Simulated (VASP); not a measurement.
# LiNbO3 (R3c) in VASP: single point with r2SCAN

Aim: the single point of LiNbO3 with r2SCAN.

Program: VASP 6.6.1. These are calculated values, not measurements. Logs are shortened: lines on timing, memory, paths and dates and some standing lists are left out, and cuts for length are marked.

**1. The cell of the first run**

It takes space group R3c (No. 161, trigonal). Conventional cell: a = 5.250 Å, b = 5.250 Å, c = 13.866 Å, α = 90.00°, β = 90.00°, γ = 120.00°. Li (site symmetry 3) has 6 O at 2.11 to 2.41 Å within 2.8 Å. Within 2.5 Å of Nb (site symmetry 3) lie 6 O at 1.91 to 2.09 Å. Within 2.5 Å of O (site symmetry 1) lie 2 Nb at 1.91 to 2.09 Å and 2 Li at 2.11 to 2.41 Å.

**2. Single point, r2SCAN**

File POSCAR:

```
LiNbO3
1.0
    2.6252281400      1.5156792800      4.6220043900
   -2.6252281400      1.5156792800      4.6220043900
    0.0000000000     -3.0313485700      4.6220043900
Li Nb O
2 2 6
Direct
    0.2875000000      0.2875000000      0.2875000000
    0.7875000000      0.7875000000      0.7875000000
    0.0128000000      0.0128000000      0.0128000000
    0.5128000000      0.5128000000      0.5128000000
    0.1409000000      0.3626000000      0.7464000000
    0.7464000000      0.1409000000      0.3626000000
    0.3626000000      0.7464000000      0.1409000000
    0.2464000000      0.8626000000      0.6409000000
    0.8626000000      0.6409000000      0.2464000000
    0.6409000000      0.2464000000      0.8626000000
```

File INCAR.step1:

```
PREC     = Accurate       # precision mode
ENCUT    = 520            # plane-wave cutoff, eV
ISMEAR   = -1             # smearing method
SIGMA    = 0.1            # smearing width, eV
LREAL    = F              # projectors in reciprocal space
LASPH    = T              # aspherical terms in the spheres
NELM     = 80             # most SCF steps
NBANDS   = 45             # bands
GGA      = PE             # functional
ALGO     = Normal         # electronic algorithm
EDIFF    = 1E-4           # SCF threshold, eV
LWAVE    = T              # write WAVECAR
LCHARG   = F              # write CHGCAR
```

File INCAR.step2:

```
PREC     = Accurate       # precision mode
ENCUT    = 520            # plane-wave cutoff, eV
EDIFF    = 1E-7           # SCF threshold, eV
ISMEAR   = -1             # smearing method
SIGMA    = 0.1            # smearing width, eV
LREAL    = F              # projectors in reciprocal space
LASPH    = T              # aspherical terms in the spheres
NELM     = 80             # most SCF steps
ALGO     = Normal         # electronic algorithm
ISIF     = 2              # what is computed and relaxed
LWAVE    = F              # write WAVECAR
LCHARG   = F              # write CHGCAR
METAGGA  = R2SCAN         # meta-GGA
LMIXTAU  = T            
NBANDS   = 45             # bands
ISTART   = 1
```

File KPOINTS:

```
Automatic mesh
0
Gamma
  6 6 6
```

Potentials or basis: VASP PAW PBE potentials, release 64 (Li_sv, Nb_sv, O).

Run with:

```bash
cat potpaw_PBE.64/Li_sv/POTCAR potpaw_PBE.64/Nb_sv/POTCAR potpaw_PBE.64/O/POTCAR > POTCAR
cp INCAR.step1 INCAR
mpirun -np 1 vasp_std > vasp.out
cp INCAR.step2 INCAR
mpirun -np 1 vasp_std > vasp.out
```

OUTCAR:

```text
PREC = Accurate
   ENCUT = 520
   EDIFF = 1E-7
   ISMEAR = -1
   LREAL = F
   LASPH = T
   NELM = 80
   ISIF = 2
   METAGGA = R2SCAN
   ISTART = 1

 ion  position               nearest neighbor table
   1  0.288  0.288  0.288-  10 2.11   9 2.11   8 2.11
   2  0.788  0.788  0.788-   6 2.11   5 2.11   7 2.11
   3  0.013  0.013  0.013-   6 1.91   7 1.91   5 1.91   8 2.09  10 2.09   9 2.09
   4  0.513  0.513  0.513-  10 1.91   8 1.91   9 1.91   7 2.09   6 2.09   5 2.09
   5  0.141  0.363  0.746-   3 1.91   4 2.09   2 2.11
   6  0.746  0.141  0.363-   3 1.91   4 2.09   2 2.11
   7  0.363  0.746  0.141-   3 1.91   4 2.09   2 2.11
   8  0.246  0.863  0.641-   4 1.91   3 2.09   1 2.11
   9  0.863  0.641  0.246-   4 1.91   3 2.09   1 2.11
  10  0.641  0.246  0.863-   4 1.91   3 2.09   1 2.11

  LATTYP: Found a trigonal (rhomboedric) cell.
 ALAT       =     5.5273891710
 COS(alpha) =     0.5488466938

  Lattice vectors:

 A1 = (   2.6252281400,   1.5156792800,   4.6220043900)
 A2 = (  -2.6252281400,   1.5156792800,   4.6220043900)
 A3 = (   0.0000000000,  -3.0313485700,   4.6220043900)

Analysis of symmetry for initial positions (statically):
=====================================================================
 Subroutine PRICEL returns:
 Original cell was already a primitive cell.

 Routine SETGRP: Setting up the symmetry group for a
 trigonal (rhombohedral) supercell.

 Subroutine GETGRP returns: Found  6 space group operations
 (whereof  3 operations were pure point group operations)
 out of a pool of 12 trial point group operations.

The static configuration has the point symmetry C_3 .
 The point group associated with its full space group is C_3v.

Analysis of symmetry for dynamics (positions and initial velocities):
=====================================================================
 Subroutine PRICEL returns:
 Original cell was already a primitive cell.

 Routine SETGRP: Setting up the symmetry group for a
 trigonal (rhombohedral) supercell.

 Subroutine GETGRP returns: Found  6 space group operations
 (whereof  3 operations were pure point group operations)
 out of a pool of 12 trial point group operations.

The dynamic configuration has the point symmetry C_3 .
 The point group associated with its full space group is C_3v.

 Subroutine INISYM returns: Found  6 space group operations
 (whereof  3 operations are pure point group operations),
 and found     1 'primitive' translations

----------------------------------------------------------------------------------------

                                     Primitive cell

  volume of cell :     110.3456

  direct lattice vectors                    reciprocal lattice vectors
     2.625228140  1.515679280  4.622004390     0.190459638  0.109961939  0.072118704
    -2.625228140  1.515679280  4.622004390    -0.190459638  0.109961939  0.072118704
     0.000000000 -3.031348570  4.622004390     0.000000000 -0.219923878  0.072118942

  length of vectors
     5.527389171  5.527389171  5.527386248     0.231446774  0.231446774  0.231446871

  position of ions in fractional coordinates (direct lattice)
     0.287500000  0.287500000  0.287500000
     0.787500000  0.787500000  0.787500000
     0.012800000  0.012800000  0.012800000
     0.512800000  0.512800000  0.512800000
     0.140900000  0.362600000  0.746400000
     0.746400000  0.140900000  0.362600000
     0.362600000  0.746400000  0.140900000
     0.246400000  0.862600000  0.640900000
     0.862600000  0.640900000  0.246400000
     0.640900000  0.246400000  0.862600000

  ion indices of the primitive-cell ions
   primitive index   ion index
                 1           1
                 2           2
                 3           3
                 4           4
                 5           5
                 6           6
                 7           7
                 8           8
                 9           9
                10          10

----------------------------------------------------------------------------------------

 KPOINTS: Automatic mesh

Automatic generation of k-mesh.
 Grid dimensions read from file:
 generate k-points for:    6    6    6

 Generating k-lattice:

  Cartesian coordinates                     Fractional coordinates (reciprocal lattice)
     0.031743273  0.018326990  0.012019784     0.166666667 -0.000000000  0.000000000
    -0.031743273  0.018326990  0.012019784    -0.000000000  0.166666667  0.000000000
     0.000000000 -0.036653980  0.012019824     0.000000000  0.000000000  0.166666667

  Length of vectors
     0.038574462  0.038574462  0.038574478

  Shift w.r.t. Gamma in fractional coordinates (k-lattice)
     0.000000000  0.000000000  0.000000000

 Subroutine IBZKPT returns following result:
 ===========================================

 Found     32 irreducible k-points:

 Following reciprocal coordinates:
            Coordinates               Weight
  0.000000  0.000000  0.000000      1.000000
  0.166667 -0.000000  0.000000      6.000000
  0.333333 -0.000000  0.000000      6.000000
  0.500000  0.000000  0.000000      3.000000
  0.166667  0.166667  0.000000      6.000000
  0.333333  0.166667  0.000000     12.000000
[... 16 lines left out ...]
  0.500000  0.500000  0.166667      6.000000
 -0.333333  0.500000  0.166667     12.000000
 [... further k-points ...]
   k-points           NKPTS =     32   k-points in BZ     NKDIM =     32   number of bands    NBANDS=     45
   number of dos      NEDOS =    301   number of ions     NIONS =     10
   total plane-waves  NPLWV =  74088
   dimension x,y,z NGX =    42 NGY =   42 NGZ =   42
   dimension x,y,z NGXF=    84 NGYF=   84 NGZF=   84
   ions per type =               2   2   6
   NGX,Y,Z   is equivalent  to a cutoff of  12.63, 12.63, 12.63 a.u.
   NGXF,Y,Z  is equivalent  to a cutoff of  25.26, 25.26, 25.26 a.u.
 SYSTEM =  unknown system
   PREC   = accura    normal or accurate (medium, high low for compatibility)
   ISTART =      1    job   : 0-new  1-cont  2-samecut
   ICHARG =      0    charge: 1-file 2-atom 10-const
   ISPIN  =      1    spin polarized calculation?
   LNONCOLLINEAR =      F non collinear calculations
   LSORBIT =      F    spin-orbit coupling
   LASPH  =      T    aspherical Exc in radial PAW
   ENCUT  =  520.0 eV  38.22 Ry    6.18 a.u.  10.28 10.28 10.28*2*pi/ulx,y,z
   NELM   =     80;   NELMIN=  2; NELMDL=  0     # of ELM steps
   EDIFF  = 0.1E-06   stopping-criterion for ELM
   LREAL  =      F    real-space projection
   EDIFFG = 0.1E-05   stopping-criterion for IOM
   NSW    =      0    number of steps for IOM
   IBRION =     -1    ionic relax: 0-MD 1-quasi-New 2-CG
   NFREE  =      0    steps in history (QN), initial steepest desc. (CG)
   ISIF   =      2    stress and relaxation
   ISYM   =      2    0-nonsym 1-usesym 2-fastsym
   POTIM  = 0.5000    time-step for ionic-motion
   TEBEG  =    0.0;   TEEND  =   0.0 temperature during run
   PSTRESS=    0.0 pullay stress
   NELECT =      68.0000    total number of electrons
   NUPDOWN=      -1.0000    fix difference up-down
   EMIN   =  10.00;   EMAX   =-10.00  energy-range for DOS
   EFERMI =   0.00;   METHOD = LEGACY
   ISMEAR =    -1;   SIGMA  =   0.10  broadening in eV -4-tet -1-fermi 0-gaus
   EFERMI_NEDOS =   21; number of points for ismear=-14 and -15
   IALGO  =     38    algorithm
   IMIX   =      4    mixing-type and parameters
     AMIX     =   0.40;   BMIX     =  1.00
     AMIX_MAG =   1.60;   BMIX_MAG =  1.00
  volume/ion in A,a.u.               =      11.03        74.46
  Fermi-wavevector in a.u.,A,eV,Ry     =   1.393134  2.632641 26.406480  1.940821
  Thomas-Fermi vector in A             =   2.516809
   LORBIT       =      0    0 simple, 1 ext, 2 COOP (PROOUT), +10 PAW based schemes
   METAGGA = R2SCAN    functional components
   LHFCALC =     F    Hartree Fock is set to
   AEXX    =    0.0000 exact exchange contribution
   IVDW    =     0    specifies the selected vdW correction
   LEPSILON=     F    determine dielectric tensor
   LRPA    =     F    only Hartree local field effects (RPA)
 non-spin polarized calculation
  energy-cutoff  :      520.00
  volume of cell :      110.35
 maximum number of plane-waves:      2990
 NGX is ok and might be reduce to    42

 number of electron      68.0000003 magnetization

 Free energy of the ion-electron system (eV)
  ---------------------------------------------------
  ext. energy  EPLUGINS =         0.00000000
  ---------------------------------------------------
  free energy    TOTEN  =      -118.45360532 eV

  energy without entropy =     -118.45360525  energy(sigma->0) =     -118.45360528

 E-fermi :   4.7433     XC(G=0): -11.2506

 val. band max:        2.9610070296   @ k =   0.1667   0.1667   0.1667
 cond. band min:       6.3665383027   @ k =   0.0000   0.0000   0.0000
 fundamental gap:      3.4055312731
 Fermi energy:         4.7433393375

 k-point     1 :       0.0000    0.0000    0.0000
  band No.  band energies     occupation
      1     -53.0992      2.00000
      2     -53.0844      2.00000
      3     -41.3948      2.00000
      4     -41.3931      2.00000
      5     -28.6325      2.00000
      6     -28.6325      2.00000
[... 37 lines left out ...]
     44      13.7242      0.00000
     45      14.0778      0.00000

 k-point     2 :       0.1667   -0.0000    0.0000
  band No.  band energies     occupation
      1     -53.0982      2.00000
      2     -53.0854      2.00000
      3     -41.3947      2.00000
      4     -41.3932      2.00000
      5     -28.6224      2.00000
      6     -28.6213      2.00000
[... 37 lines left out ...]
     44      13.8082      0.00000
     45      13.8754      0.00000

 k-point     3 :       0.3333   -0.0000    0.0000
  band No.  band energies     occupation
      1     -53.0955      2.00000
      2     -53.0881      2.00000
      3     -41.3944      2.00000
      4     -41.3935      2.00000
      5     -28.5932      2.00000
      6     -28.5902      2.00000
[... 37 lines left out ...]
     44      13.2928      0.00000
     45      13.3491      0.00000

 k-point     4 :       0.5000    0.0000    0.0000
  band No.  band energies     occupation
      1     -53.0918      2.00000
      2     -53.0918      2.00000
      3     -41.3940      2.00000
      4     -41.3940      2.00000
      5     -28.5505      2.00000
      6     -28.5505      2.00000
[... 901 lines left out ...]
     44      12.9589      0.00000
     45      13.5216      0.00000

 k-point    23 :       0.5000    0.5000    0.1667
  band No.  band energies     occupation
      1     -53.0939      2.00000
      2     -53.0896      2.00000
      3     -41.3942      2.00000
      4     -41.3937      2.00000
      5     -28.6294      2.00000
      6     -28.6245      2.00000
[... 37 lines left out ...]
     44      13.1692      0.00000
     45      13.6086      0.00000

 k-point    24 :      -0.3333    0.5000    0.1667
  band No.  band energies     occupation
      1     -53.0930      2.00000
      2     -53.0905      2.00000
      3     -41.3941      2.00000
      4     -41.3938      2.00000
      5     -28.6371      2.00000
      6     -28.6345      2.00000
[... 37 lines left out ...]
     44      13.2314      0.00000
     45      13.6958      0.00000

 [... further k-points ...]

------------------------ aborting loop because EDIFF is reached ----------------------------------------

  FORCE on cell =-STRESS in cart. coord.  units (eV):
  Direction    XX          YY          ZZ          XY          YZ          ZX
  --------------------------------------------------------------------------------------
  -------------------------------------------------------------------------------------
  Total       -2.5205103     -2.5205096     -1.9476457      0.0000000     -0.0000014      0.0000000
  in kB      -36.5968789    -36.5968681    -28.2790958      0.0000000     -0.0000204      0.0000000
  external PRESSURE =     -33.8242809 kB  Pullay stress =       0.0000000 kB

 VOLUME and BASIS-vectors are now :
 -----------------------------------------------------------------------------
  energy-cutoff  :      520.00
  volume of cell :      110.35
      direct lattice vectors                 reciprocal lattice vectors
     2.625228140  1.515679280  4.622004390     0.190459638  0.109961939  0.072118704
    -2.625228140  1.515679280  4.622004390    -0.190459638  0.109961939  0.072118704
     0.000000000 -3.031348570  4.622004390     0.000000000 -0.219923878  0.072118942

 POSITION                                       TOTAL-FORCE (eV/Angst)
 -----------------------------------------------------------------------------------
      0.00000      0.00000      3.98648        -0.000000      0.000000      0.063025
      0.00000      0.00001     10.91949        -0.000000      0.000000      0.063025
      0.00000      0.00000      0.17748        -0.000000      0.000000      0.477023
      0.00000      0.00001      7.11049        -0.000000      0.000000      0.477023
     -0.58201     -1.49945      5.77704        -0.190624      0.101284     -0.180016
      1.58958      0.24570      5.77704         0.007597     -0.215728     -0.180016
     -1.00756      1.25377      5.77704         0.183027      0.114443     -0.180016
     -1.61767     -0.26190      8.08805        -0.183027      0.114443     -0.180016
      0.58201      1.53190      8.08805         0.190624      0.101284     -0.180016
      1.03565     -1.26998      8.08805        -0.007597     -0.215728     -0.180016
 -----------------------------------------------------------------------------------
    total drift:                               -0.000000     -0.000044     -0.099267

  FREE ENERGIE OF THE ION-ELECTRON SYSTEM (eV)
  ---------------------------------------------------
  free  energy   TOTEN  =      -118.4536053155 eV

  energy  without entropy=     -118.4536052533  energy(sigma->0) =     -118.45360528
```

It took 13 min on 1 thread of Intel Xeon Platinum 8488C (Sapphire Rapids), shared host; peak memory 0.36 GiB.

What came out:

- Free energy: -118.4536 eV
- Largest force: 0.477 eV/Å
- Band gap on the k mesh: 3.41 eV (least direct gap 3.42 eV)

Forces in eV/Å, atoms in the order of the input:
```
Li   0.000  0.000  0.063
Li   0.000  0.000  0.063
Nb   0.000  0.000  0.477
Nb   0.000  0.000  0.477
O   -0.191  0.101 -0.180
O    0.008 -0.216 -0.180
O    0.183  0.114 -0.180
O   -0.183  0.114 -0.180
O    0.191  0.101 -0.180
O   -0.008 -0.216 -0.180
```

Caveat: the cutoff is under 1.25 times the usual one of these potentials, so pressure, stress and relaxed cells hold a basis-set (Pulay) error; the PAW data sets were made with another functional, which shifts forces and pressure a little. r2SCAN opens gaps a little over a GGA but as a rule still falls short of measured ones.
